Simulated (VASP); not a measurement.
# Zn7S8 (a cell with a defect) in VASP: a series of runs, part 2 of 2

VASP 6.6.1. The steps go on from the part before.

**4. Relaxation of the atoms, PBE, collinear spin (atoms taken out)**

INCAR

```
SYSTEM = Zn7S8
PREC     = Accurate       ! precision mode
ENCUT    = 520            ! plane-wave cutoff, eV
EDIFF    = 1E-7           ! SCF threshold, eV
ISMEAR   = 0              ! smearing method
SIGMA    = 0.01           ! smearing width, eV
LREAL    = Auto         
LASPH    = .True.         ! aspherical terms in the spheres
NELM     = 150            ! most SCF steps
ALGO     = Normal         ! electronic algorithm
ISIF     = 2              ! what is computed and relaxed
LWAVE    = .False.        ! write WAVECAR
LCHARG   = .False.        ! write CHGCAR
ISPIN    = 2              ! spin polarisation
MAGMOM   = 0 0 0 0 0 0 0 0.5 0 0 0 0.5 0.5 0 0.5 ! initial moments
LORBIT   = 11             ! projections on sites
GGA      = PE             ! functional
IBRION   = 2              ! ionic algorithm
NSW      = 65             ! ionic steps
EDIFFG   = -0.025         ! ionic threshold
NELECT   = 134.0        
KPAR     = 2
```

KPOINTS

```
regular mesh
0
Gamma
  2 2 2
  0 0 0
```

POSCAR

```
Zn7S8
1.0
    0.0000000000      0.0000000000      6.3046430491
   -3.8440669358     -6.6581192403      0.0000000000
    7.6881338714     -0.0000000001      0.0000000000
Zn S
7 8
Direct
   -0.0076097260      0.1762868834      0.3381434417
   -0.0076097260      0.6618565583      0.8237131166
   -0.0076097260      0.6618565583      0.3381434417
    0.5098388580      0.3283677683      0.1567355366
    0.5098388580      0.3283677683      0.6716322317
    0.4963652617      0.8333333333      0.1666666667
    0.5098388580      0.8432644634      0.6716322317
    0.3695750245      0.1666666667      0.8333333333
    0.3732172712      0.1687264855      0.3343632428
    0.3732172712      0.6656367572      0.8312735145
    0.3732172712      0.6656367572      0.3343632428
    0.8779000153      0.3307541880      0.1615083761
    0.8779000153      0.3307541880      0.6692458120
    0.8737537849      0.8333333333      0.1666666667
    0.8779000153      0.8384916239      0.6692458120
```

Potentials or basis: VASP PAW PBE potentials, release 64 (Zn, S).

Launch:

```bash
> cat potpaw_PBE.64/Zn/POTCAR potpaw_PBE.64/S/POTCAR > POTCAR
> mpirun -np 4 vasp_std > vasp.out
```

OUTCAR:

```text
SYSTEM = Zn7S8
   PREC = Accurate
   ENCUT = 520
   EDIFF = 1E-7
   ISMEAR = 0
   LREAL = Auto
   LASPH = .True.
   NELM = 150
   ISIF = 2
   ISPIN = 2
   LORBIT = 11
   GGA = PE
   IBRION = 2
   NSW = 65
   EDIFFG = -0.025
   NELECT = 134.0

 ion  position               nearest neighbor table
   1  0.992  0.176  0.338-  12 2.32  13 2.32   9 2.40  14 2.40
   2  0.992  0.662  0.824-  15 2.32  13 2.32  10 2.40  14 2.40
   3  0.992  0.662  0.338-  15 2.32  12 2.32  11 2.40  14 2.40
   4  0.510  0.328  0.157-  12 2.32   8 2.33  11 2.41   9 2.41
   5  0.510  0.328  0.672-  13 2.32   8 2.33   9 2.41  10 2.41
   6  0.496  0.833  0.167-  10 2.36  11 2.36   9 2.36  14 2.38
   7  0.510  0.843  0.672-  15 2.32   8 2.33  11 2.41  10 2.41
   8  0.370  0.167  0.833-   5 2.33   4 2.33   7 2.33
   9  0.373  0.169  0.334-   6 2.36   1 2.40   5 2.41   4 2.41
  10  0.373  0.666  0.831-   6 2.36   2 2.40   5 2.41   7 2.41
  11  0.373  0.666  0.334-   6 2.36   3 2.40   7 2.41   4 2.41
  12  0.878  0.331  0.162-   4 2.32   1 2.32   3 2.32
  13  0.878  0.331  0.669-   5 2.32   1 2.32   2 2.32
  14  0.874  0.833  0.167-   6 2.38   3 2.40   2 2.40   1 2.40
  15  0.878  0.838  0.669-   7 2.32   2 2.32   3 2.32

  LATTYP: Found a hexagonal cell.
 ALAT       =     7.6881338714
 C/A-ratio  =     0.8200485520

  Lattice vectors:

 A1 = (  -3.8440669358,  -6.6581192403,   0.0000000000)
 A2 = (   7.6881338714,  -0.0000000001,   0.0000000000)
 A3 = (   0.0000000000,   0.0000000000,   6.3046430491)

Analysis of symmetry for initial positions (statically):
=====================================================================
 Subroutine PRICEL returns:
 Original cell was already a primitive cell.

 Routine SETGRP: Setting up the symmetry group for a
 hexagonal supercell.

 Subroutine GETGRP returns: Found  6 space group operations
 (whereof  2 operations were pure point group operations)
 out of a pool of 24 trial point group operations.

The static configuration has the point symmetry C_1h.
 The point group associated with its full space group is C_3v.

Analysis of symmetry for dynamics (positions and initial velocities):
=====================================================================
 Subroutine PRICEL returns:
 Original cell was already a primitive cell.

 Routine SETGRP: Setting up the symmetry group for a
 hexagonal supercell.

 Subroutine GETGRP returns: Found  6 space group operations
 (whereof  2 operations were pure point group operations)
 out of a pool of 24 trial point group operations.

The dynamic configuration has the point symmetry C_1h.
 The point group associated with its full space group is C_3v.

Analysis of structural, dynamic, and magnetic symmetry:
=====================================================================
 Subroutine PRICEL returns:
 Original cell was already a primitive cell.

 Routine SETGRP: Setting up the symmetry group for a
 hexagonal supercell.

 Subroutine GETGRP returns: Found  6 space group operations
 (whereof  2 operations were pure point group operations)
 out of a pool of 24 trial point group operations.

The overall configuration has the point symmetry C_1h.
 The point group associated with its full space group is C_3v.

 Subroutine INISYM returns: Found  6 space group operations
 (whereof  2 operations are pure point group operations),
 and found     1 'primitive' translations
[... 125 lines left out ...]
   GGA     = PE    functional components
   LHFCALC =     F    Hartree Fock is set to
   AEXX    =    0.0000 exact exchange contribution
   IVDW    =     0    specifies the selected vdW correction
   LEPSILON=     F    determine dielectric tensor
   LRPA    =     F    only Hartree local field effects (RPA)
 conjugate gradient relaxation of ions
 spin polarized calculation
 Gauss-broadening in eV      SIGMA  =   0.01
  energy-cutoff  :      520.00
  volume of cell :      322.73
 maximum number of plane-waves:      8729
 NGX is ok and might be reduce to    48

--------------------------------------- Ionic step        1  -------------------------------------------

 number of electron     133.9999983 magnetization       0.0001270

 number of electron     133.9999983 magnetization      -0.0000417

 Free energy of the ion-electron system (eV)
  ---------------------------------------------------
  ext. energy  EPLUGINS =         0.00000000
  ---------------------------------------------------
  free energy    TOTEN  =       -46.40069871 eV

  energy without entropy =      -46.40069871  energy(sigma->0) =      -46.40069871

------------------------ aborting loop because EDIFF is reached ----------------------------------------

  FORCE on cell =-STRESS in cart. coord.  units (eV):
  Direction    XX          YY          ZZ          XY          YZ          ZX
  --------------------------------------------------------------------------------------
  -------------------------------------------------------------------------------------
  Total       13.7234028     13.7234028     13.2019828      0.0000000     -0.0000000     -0.0000000
  in kB       68.1301559     68.1301559     65.5415542      0.0000000     -0.0000000     -0.0000000
  external PRESSURE =      67.2672887 kB  Pullay stress =       0.0000000 kB
[... 293 lines left out ...]
 number of electron     134.0000023 magnetization       0.0000000

 number of electron     134.0000023 magnetization      -0.0000000

 Free energy of the ion-electron system (eV)
  ---------------------------------------------------
  ext. energy  EPLUGINS =         0.00000000
  ---------------------------------------------------
  free energy    TOTEN  =       -46.43632574 eV

  energy without entropy =      -46.43632574  energy(sigma->0) =      -46.43632574

 E-fermi :   1.9270     XC(G=0):  -9.3404

 val. band max:        1.8773828862   @ k =   0.0000   0.0000   0.0000
 cond. band min:       3.7776395093   @ k =   0.0000   0.0000   0.0000
 fundamental gap:      1.9002566231
 Fermi energy:         1.9270390949

 spin component 1

 k-point     1 :       0.0000    0.0000    0.0000
  band No.  band energies     occupation
      1     -11.3132      1.00000
      2     -10.5187      1.00000
      3     -10.5187      1.00000
      4     -10.4940      1.00000
      5     -10.1760      1.00000
      6      -9.8748      1.00000
[... 317 lines left out ...]
     78       7.4909      0.00000
     79       7.6200      0.00000
 Fermi energy:         1.9270390949

 spin component 2

 k-point     1 :       0.0000    0.0000    0.0000
  band No.  band energies     occupation
      1     -11.3132      1.00000
      2     -10.5187      1.00000
      3     -10.5187      1.00000
      4     -10.4940      1.00000
      5     -10.1760      1.00000
      6      -9.8748      1.00000
[... 317 lines left out ...]
     78       7.4909      0.00000
     79       7.6200      0.00000
 [bands above 79 left out]

------------------------ aborting loop because EDIFF is reached ----------------------------------------

  FORCE on cell =-STRESS in cart. coord.  units (eV):
  Direction    XX          YY          ZZ          XY          YZ          ZX
  --------------------------------------------------------------------------------------
  -------------------------------------------------------------------------------------
  Total       13.4599794     13.4599794     13.0686561      0.0000000      0.0000000     -0.0000000
  in kB       66.8223842     66.8223842     64.8796510      0.0000000      0.0000000     -0.0000000
  external PRESSURE =      66.1748065 kB  Pullay stress =       0.0000000 kB
[... 30 lines left out ...]
  FREE ENERGIE OF THE ION-ELECTRON SYSTEM (eV)
  ---------------------------------------------------
  free  energy   TOTEN  =       -46.4363257448 eV

  energy  without entropy=      -46.4363257448  energy(sigma->0) =      -46.43632574

 reached required accuracy - stopping structural energy minimisation

 total charge

# of ion       s       p       d       tot
------------------------------------------
    1        0.531   0.472   9.804  10.807
    2        0.531   0.472   9.804  10.807
    3        0.531   0.472   9.804  10.807
    4        0.529   0.468   9.803  10.800
    5        0.529   0.468   9.803  10.800
    6        0.523   0.467   9.803  10.792
    7        0.529   0.468   9.803  10.800
    8        1.328   2.438   0.000   3.766
    9        1.320   2.446   0.000   3.766
   10        1.320   2.446   0.000   3.766
   11        1.320   2.446   0.000   3.766
   12        1.329   2.443   0.000   3.772
   13        1.329   2.443   0.000   3.772
   14        1.320   2.444   0.000   3.764
   15        1.329   2.443   0.000   3.772
--------------------------------------------------
tot         14.296  22.836  68.624 105.756

 magnetization (x)

# of ion       s       p       d       tot
------------------------------------------
    1       -0.000  -0.000   0.000  -0.000
    2       -0.000  -0.000   0.000  -0.000
    3       -0.000  -0.000   0.000  -0.000
    4       -0.000   0.000  -0.000   0.000
    5       -0.000   0.000  -0.000   0.000
    6        0.000   0.000   0.000   0.000
    7       -0.000   0.000  -0.000   0.000
    8        0.000   0.000   0.000   0.000
    9        0.000  -0.000   0.000  -0.000
   10        0.000  -0.000   0.000  -0.000
   11        0.000  -0.000   0.000  -0.000
   12        0.000   0.000   0.000   0.000
   13        0.000   0.000   0.000   0.000
   14        0.000   0.000   0.000   0.000
   15        0.000   0.000   0.000   0.000
--------------------------------------------------
tot         -0.000  -0.000  -0.000  -0.000
```

It took 6 min on 4 MPI ranks of AMD EPYC 9R45 (Zen 5), shared host; peak memory 0.41 GiB.

Results:

```yaml
Free_energy: -46.4363 eV
Energy_gained_by_relaxing: 2.4 meV/atom
Ionic_steps: 7
Largest_force_after_relaxing: 0.018 eV/Å
Net_moment: 0.00 μB per cell
Valence_electrons_inside_the_program's_atomic_spheres: Zn 10.81, 10.80, 10.79 (each value once); S 3.77, 3.76 (each value once)
```

Forces in eV/Å, atoms in the order of the input:
```
Zn   0.000  0.001 -0.007
Zn   0.001  0.000 -0.007
Zn  -0.001  0.000 -0.007
Zn   0.005 -0.003  0.000
Zn  -0.005 -0.003  0.000
Zn   0.000  0.000 -0.018
Zn   0.000  0.006  0.000
S    0.000  0.000  0.013
S    0.000  0.005  0.005
S    0.005 -0.003  0.005
S   -0.005 -0.003  0.005
S    0.002 -0.001  0.005
S   -0.002 -0.001  0.005
S    0.000  0.000 -0.006
S    0.000  0.002  0.005
```

The path:
| step | energy change (eV) | largest force (eV/Å) | pressure (GPa) |
| --- | --- | --- | --- |
| 1 | 0.0000 | 0.3131 | 6.73 |
| 2 | -0.0174 | 0.1992 | 6.76 |
| 3 | -0.0283 | 0.1348 | 6.83 |
| 4 | -0.0325 | 0.0904 | 6.75 |
| 5 | -0.0339 | 0.0776 | 6.56 |
| 6 | -0.0351 | 0.0418 | 6.64 |
| 7 | -0.0356 | 0.0176 | 6.62 |

Final structure:
```
CELL_PARAMETERS angstrom
0.00000 0.00000 6.30464
-3.84407 -6.65812 0.00000
7.68813 0.00000 0.00000
ATOMIC_POSITIONS crystal
Zn 0.98703 0.18245 0.34122
Zn 0.98703 0.65878 0.81755
Zn 0.98703 0.65878 0.34122
Zn 0.51340 0.32747 0.15494
Zn 0.51340 0.32747 0.67253
Zn 0.49734 0.83333 0.16667
Zn 0.51340 0.84506 0.67253
S 0.37016 0.16667 0.83333
S 0.37203 0.16868 0.33434
S 0.37203 0.66566 0.83132
S 0.37203 0.66566 0.33434
S 0.88033 0.32848 0.15696
S 0.88033 0.32848 0.67152
S 0.87385 0.83333 0.16667
S 0.88033 0.84303 0.67152
```

Caveat: the k points lie up to 0.50 Å⁻¹ apart; the cell carries a net charge on a neutralising background, which shifts energy and pressure; the cell differs from its parent crystal (atoms taken out); the cell is charged against a uniform background, so pressure and absolute levels hang on convention.
